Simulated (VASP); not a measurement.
Set up this calculation in VASP 6.6.1, as the native input.

```
Task                   : single point
Functional             : PBE
Potentials or basis    : VASP PAW PBE potentials, release 64 (Al, O, N)
Cutoff                 : 520 eV
k mesh                 : 1 × 1 × 1, shifted
Occupations            : gaussian, width 0.01 eV
Spin                   : collinear spin
Fixed moment           : 2 μB
Dipole correction      : no
Further INCAR settings : LREAL = Auto; ALGO = Normal; EDIFF = 1e-07; NBANDS = 88
```

The structure of Al15N15O (a cell with a defect) (V_Al-O_N) lies in POSCAR:

```
Al15N15O
1.0
    6.2595139102      0.0000000601      0.0000000000
   -3.1297570100      5.4208980298      0.0000000000
    0.0000000000      0.0000000000     10.0348065900
Al O N
15 1 15
Direct
    0.3339123700      0.1683017992      0.2517760653
    0.3369962538      0.1662624986      0.7511146094
    0.1673217816      0.3356418600      1.0004185717
    0.3394946178      0.6696261838      0.2519266011
    0.1714818985      0.8354260642      0.4981343105
    0.3385648802      0.6758112994      0.7479443661
    0.1674906658      0.8345954502      1.0013803471
    0.8319788204      0.1623902144      0.2511249514
    0.6666813708      0.3312279909      0.4981366178
    0.8279957909      0.1650329078      0.7479241854
    0.6678430969      0.3355040977      1.0012595450
    0.8356523230      0.6668119464      0.2488670967
    0.6723335846      0.8280449909      0.5026429269
    0.8362514119      0.6673505938      0.7499191325
    0.6692843441      0.8336600718      0.9985635010
    0.3421019446      0.1605606455      0.4355078901
    0.1686986652      0.3329767867      0.1919601989
    0.3333924846      0.1690216697      0.9410079279
    0.1691380471      0.3353294953      0.7131641186
    0.3604773826      0.7074748495      0.4355281947
    0.1705840247      0.8346176298      0.1902835411
    0.3338025572      0.6706717197      0.9394790527
    0.1701864441      0.8372068129      0.6875606974
    0.7918554301      0.1394290852      0.4347417525
    0.6675407678      0.3320620667      0.1900639470
    0.8320667517      0.1694248910      0.9393481059
    0.6663166284      0.3331140323      0.6874519781
    0.8374463185      0.6648825370      0.4391098872
    0.6712807706      0.8302606451      0.1859020779
    0.8350366416      0.6680176350      0.9388764086
    0.6713684571      0.8323485204      0.6923063384
```

One way to write it, as run:

INCAR

```
SYSTEM = Al15N15O
PREC     = Accurate       ! precision mode
ENCUT    = 520            ! plane-wave cutoff, eV
EDIFF    = 1E-7           ! SCF threshold, eV
ISMEAR   = 0              ! smearing method
SIGMA    = 0.01           ! smearing width, eV
LREAL    = Auto         
LASPH    = .True.         ! aspherical terms in the spheres
NELM     = 150            ! most SCF steps
ALGO     = Normal         ! electronic algorithm
ISIF     = 2              ! what is computed and relaxed
LWAVE    = .False.        ! write WAVECAR
LCHARG   = .False.        ! write CHGCAR
ISPIN    = 2              ! spin polarisation
MAGMOM   = 0 0 0 0 0 0 0 0 0 0 0 0 0 0 0 0.03 0.03 0.05 0.55 0.33 0.01 0.06 0 0.36 0.01 0.06 0 0.01 0 0 0.01 ! initial moments
LORBIT   = 11             ! projections on sites
NUPDOWN  = 2.0            ! fixed moment
GGA      = PE             ! functional
NBANDS   = 88             ! bands
```

KPOINTS

```
Automatic mesh
0
Gamma
  1 1 1
  0.25 0.25 0.25
```

Potentials or basis: VASP PAW PBE potentials, release 64 (Al, O, N).

Command:

```console
$ cat potpaw_PBE.64/Al/POTCAR potpaw_PBE.64/O/POTCAR potpaw_PBE.64/N/POTCAR > POTCAR
$ mpirun -np 1 vasp_std > vasp.out
```

It gave:

```
Pressure                                              : 0.4 GPa
Largest force                                         : 0.349 eV/Å
Net moment                                            : 2.00 μB per cell
Site moments                                          : Al +0.00, -0.01, -0.00; O +0.03; N +0.01, +0.04, +0.47, +0.34, +0.00, +0.35 μB
Valence electrons inside the program's atomic spheres : Al 0.79, 0.82, 0.81, 0.84, 0.80; O 5.11; N 3.83, 3.73, 3.78, 3.84, 3.85, 3.77, 3.86
```

Caveat: the k points lie up to 1.16 Å⁻¹ apart; the total moment is fixed, so each spin has its own Fermi level.

It took 9.9 min on 1 thread of Intel(R) Xeon(R) 6975P-C (Granite Rapids), on a shared host, peak memory 0.71 GiB.
